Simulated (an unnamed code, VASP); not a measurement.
**Al2Fe in VASP and in the unnamed code**

Contents of INCAR:

```
PREC     = Accurate       # precision mode
ENCUT    = 600            # plane-wave cutoff, eV
EDIFF    = 1E-6           # SCF threshold, eV
ISMEAR   = 0              # smearing method
SIGMA    = 0.1            # smearing width, eV
LREAL    = F              # projectors in reciprocal space
LASPH    = T              # aspherical terms in the spheres
NELM     = 150            # most SCF steps
ALGO     = Normal         # electronic algorithm
ISIF     = 3              # what is computed and relaxed
LWAVE    = F              # write WAVECAR
LCHARG   = F              # write CHGCAR
ISPIN    = 2              # spin polarisation
MAGMOM   = 0 0 0 0 2.25 2.25 # initial moments
LORBIT   = 11             # projections on sites
LMAXMIX  = 4              # l up to which the mixer works
GGA      = PE             # functional
IBRION   = 2              # ionic algorithm
NSW      = 90             # ionic steps
EDIFFG   = -0.04          # ionic threshold
```

File KPOINTS:

```
Automatic mesh
0
Gamma
  4 4 4
```

The input POSCAR:

```
Al2Fe
1.0
    0.0000000000      3.4569513418      3.4569513418
    3.4569513418      0.0000000000      3.4569513418
    3.4569513418      3.4569513418      0.0000000000
Al Fe
4 2
Direct
    0.6250000000      0.6250000000      0.6250000000
    0.1250000000      0.6250000000      0.6250000000
    0.6250000000      0.6250000000      0.1250000000
    0.6250000000      0.1250000000      0.6250000000
    0.0000000000      0.0000000000      0.0000000000
    0.2500000000      0.2500000000      0.2500000000
```

Input for the unnamed code:

```yaml
crystal:
  lattice:
    - [0.0, 3.4569513418, 3.4569513418]
    - [3.4569513418, 0.0, 3.4569513418]
    - [3.4569513418, 3.4569513418, 0.0]
  atoms:
    - { symbol: Al, position: [0.625, 0.625, 0.625] }
    - { symbol: Al, position: [0.125, 0.625, 0.625] }
    - { symbol: Al, position: [0.625, 0.625, 0.125] }
    - { symbol: Al, position: [0.625, 0.125, 0.625] }
    - { symbol: Fe, position: [0.0, 0.0, 0.0], spin: 2.25 }
    - { symbol: Fe, position: [0.25, 0.25, 0.25], spin: 2.25 }
basis:
  ecutwfc: 420
kpoints:
  mp_grid: { grid: [4, 4, 4] }
hamiltonian:
  xc: pbe
scf:
  occupations: { method: gaussian, width: 0.1 }
  lower_state_search: "off"
output:
  forces: true
  stress: true
  eigenvalues: true
  populations: true
magnetization:
  spin_polarized: true
relax:
  adjacent_minimum: "off"
  f_tol: 0.04
  max_steps: 70
  cell: { stress_tol: 0.4 }
```

Alike in both runs: task relaxation of cell and atoms; functional PBE; k mesh 4 × 4 × 4; occupations gaussian, width 0.1 eV; collinear spin.

|  | VASP | unnamed code |
| --- | --- | --- |
| version | VASP 6.6.1 | unnamed code |
| potentials or method | VASP PAW PBE potentials, release 64 (Al, Fe) | scalar-relativistic, plane waves, PAW |
| plane-wave cutoff (eV) | 600 | 420 |
| valence electrons in the cell | 28 | 44 |

```csv
,VASP,unnamed code,unnamed code less VASP
"gap on the k mesh at the Fermi level, each at its own relaxed structure (eV)",none,none,-
net moment per atom (μB),0.76,0.77,+0.009
size of the moment on the site where the two differ most (μB),2.41,2.47,+0.059
relaxed volume (Å³/atom),14.69,14.73,+0.042
relaxed length of the cell vector where the two differ most in proportion (Å),4.995,5.000,+0.0047
```

Site moments also hang on the region over which each program counts them. A gap of «none» marks a metal or a gap that the smearing closes. VASP's potentials hold 28 valence electrons a cell and the unnamed code's 44, so a difference there can come from the potentials and not from the codes.

The k mesh is coarse, so the values compare programs but aren't converged.

Cost of the runs:

- unnamed code: 14 s of wall time on 1 thread of an Arm Neoverse V2, started by `dft run input.yaml --threads 1 --pin off --max-ram 2560MiB --backend cpu --events-out ev --progress --plain --runs-dir out`.

Each time is that of a single run on a host shared with other jobs, which can slow it. The unnamed code's time covers its whole relaxation, of 4 steps. The unnamed code was a development build.
